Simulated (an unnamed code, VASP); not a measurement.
## One calculation of MoS2, two programs

```xyz
3
Lattice="3.1201 0.0000 0.0000 -1.5600 2.7021 0.0000 0.0000 0.0000 30.0400" Properties=species:S:1:pos:R:3 pbc="T T T"
S     1.5600    0.9007    7.0070
S     1.5600    0.9007   10.1130
Mo    0.0000    1.8014    8.5600
```

Alike in both runs: functional LDA; k mesh 12 × 12 × 1; occupations gaussian, width 0.03 eV; no spin polarisation.

The unnamed code relaxed the structure, and its values are those at the end. VASP's run is a single point on that final structure, the one shown.

|  | VASP | unnamed code |
| --- | --- | --- |
| version | VASP 6.6.1 | unnamed code |
| potentials or method | VASP PAW LDA potentials, release 64 (S, Mo_sv), cutoff 400 eV | scalar-relativistic, plane waves, PAW |
| valence electrons in the cell | 26 | 26 |

VASP gave:

* gap on the k mesh at the Fermi level (eV): 1.87
* least direct gap on the mesh (eV): 1.87
* rms of the force components (eV/Å): 0.006

Problem. Estimate the unnamed code's values.

Solution. gap on the k mesh at the Fermi level (eV): 1.86; least direct gap on the mesh (eV): 1.86; rms of the force components (eV/Å): 0.001.

LDA's correlation is that of Perdew and Zunger in VASP and of Perdew and Wang (1992) in the unnamed code. The unnamed code's warnings: slab cell height set, structure snapped to symmetry, xc potential rough in thin density.

Cost of the runs:

|  | unnamed code | VASP |
| --- | --- | --- |
| wall time | 42 s | not given |
| run on | 6 threads | 1 core |
| processor | Intel Xeon at 2.5 GHz (Skylake/Cascade Lake) | AMD EPYC 9R45 (Zen 5) |
| launch command | `dft run input.yaml --threads 6 --pin off --max-ram 17408MiB --backend cpu --events-out ev --progress --plain --runs-dir out` | `mpirun -np 1 vasp_std > vasp.out` |

Each time is that of a single run on a host shared with other jobs, which can slow it. The unnamed code's time covers its whole relaxation, of 5 steps. The unnamed code was a development build.
